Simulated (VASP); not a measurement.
## Al2O3: single point with PBE

Al2O3:

```
Al O
1.0
     1.50361    0.86811    5.78282
    -1.50361    0.86811    5.78282
     0.00000   -1.73622    5.78282
Al O
2 3
Direct
  0.81103 0.81103 0.81103
  0.30677 0.30677 0.30677
  0.97183 0.97183 0.97183
  0.41788 0.41788 0.41788
  0.19348 0.19348 0.19348
```

This cell differs from its parent crystal: atoms shifted along a free coordinate.

```yaml
Program: VASP 6.6.1
Task: single point
Functional: PBE
Potentials_or_basis: VASP PAW PBE potentials, release 64 (Al, O)
Cutoff: 600 eV
k_mesh: 9 × 9 × 9
Occupations: gaussian, width 0.05 eV
Spin: no spin polarisation
Dipole_correction: no
Further_INCAR_settings: ALGO = Normal; EDIFF = 1e-06; NBANDS = 20
```

```
Pressure               : 6.1 GPa
Largest force          : 1.495 eV/Å
Band gap on the k mesh : 4.27 eV
```

Forces on the atoms (eV/Å):
```
Al   0.000  0.000 -1.495
Al   0.000  0.000  0.736
O    0.000  0.000 -0.322
O    0.000  0.000  0.442
O    0.000  0.000  0.639
```

Stress tensor (GPa, compression positive):
```
7.22 0.00 0.00
0.00 7.22 0.00
0.00 0.00 3.77
```

Levels at points of the mesh, in eV from the valence-band top:
```tsv
k point	band 8	band 9	band 10	band 11	band 12	band 13	band 14	band 15	band 16	band 17
(0.00, 0.00, 0.00)	-2.12	-2.12	-0.72	-0.72	0.00	4.27	7.51	8.01	12.41	12.41
```

Wall time 6.4 min on 1 thread of Intel Xeon 8259CL (shared host), peak memory 0.33 GiB.

Caveat: the cell differs from its parent crystal (atoms shifted along a free coordinate); the cell stands under pressure; an odd mesh through Γ misses points on the zone boundary, where band edges can lie; forces of over 1 eV/Å act on the atoms, so gaps and moduli don't describe the material at rest.
